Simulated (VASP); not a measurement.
Input of a VASP 6.6.1 run:

INCAR

```
SYSTEM = DyRhN2
  PREC = Accurate
  ENCUT = 600
  EDIFF = 1E-6
  ISMEAR = 0
  SIGMA = 0.2
  LREAL = .FALSE.
  LASPH = .TRUE.
  NELM = 200
  ALGO = Normal
  ISIF = 2
  LWAVE = .FALSE.
  LCHARG = .FALSE.
  GGA = PE
  NBANDS = 44
  GGA_COMPAT = .FALSE.
  LMAXMIX = 6
```

File KPOINTS:

```
Automatic mesh
0
G
  8 8 2
  0 0 0
```

POSCAR

```
DyRhN2
1.0
    2.8711207333      0.0000000000      0.0000000000
    0.0000000000      2.8711207333      0.0000000000
    0.0000000000      0.0000000000     11.1636825599
Dy Rh N
2 2 4
Direct
    0.0000000000      0.0000000000      0.2500000000
    0.0000000000      0.0000000000      0.7500000000
    1.0000000000      0.0000000000      0.0000000000
    1.0000000000      0.0000000000      0.5000000000
    0.5000000000      0.5000000000      0.1157852190
    0.5000000000      0.5000000000      0.6157852190
    0.5000000000      0.5000000000      0.3842147810
    0.5000000000      0.5000000000      0.8842147810
```

Potentials or basis: VASP PAW PBE potentials, release 64 (Dy_3, Rh_pv, N), 4f in core.

Launch:

```sh
$ cat potpaw_PBE.64/Dy_3/POTCAR potpaw_PBE.64/Rh_pv/POTCAR potpaw_PBE.64/N/POTCAR > POTCAR
$ mpirun -np 1 vasp_std > vasp.out
```

Problem. Predict the largest force.

Solution. 0.010 eV/Å.

Problem. Predict the band gap on the k mesh.

Solution. Zero (bands 34 and 35 overlap by 1.46 eV).

Problem. Estimate the pressure.

Solution. 0.5 GPa.

Forces in eV/Å, atoms in the order of the input:
```
Dy   0.000  0.000  0.000
Dy   0.000  0.000  0.000
Rh   0.000  0.000  0.000
Rh   0.000  0.000  0.000
N    0.000  0.000  0.010
N    0.000  0.000  0.010
N    0.000  0.000 -0.010
N    0.000  0.000 -0.010
```

Caveat: spin-orbit coupling is left out, which moves the levels of the heavy elements; the 4f electrons are frozen in the core, so they carry no moment and show no levels; the run has no spin polarisation. Spin polarisation is off, so any magnetic state and its effect on volume and gap are missing.

Run time: the PBE single point behind this (8 atoms in its input) needed 2.3 min (wall time) on one MPI rank of Intel Xeon Platinum 8488C (Sapphire Rapids). The host was shared with other jobs, which can slow a run.
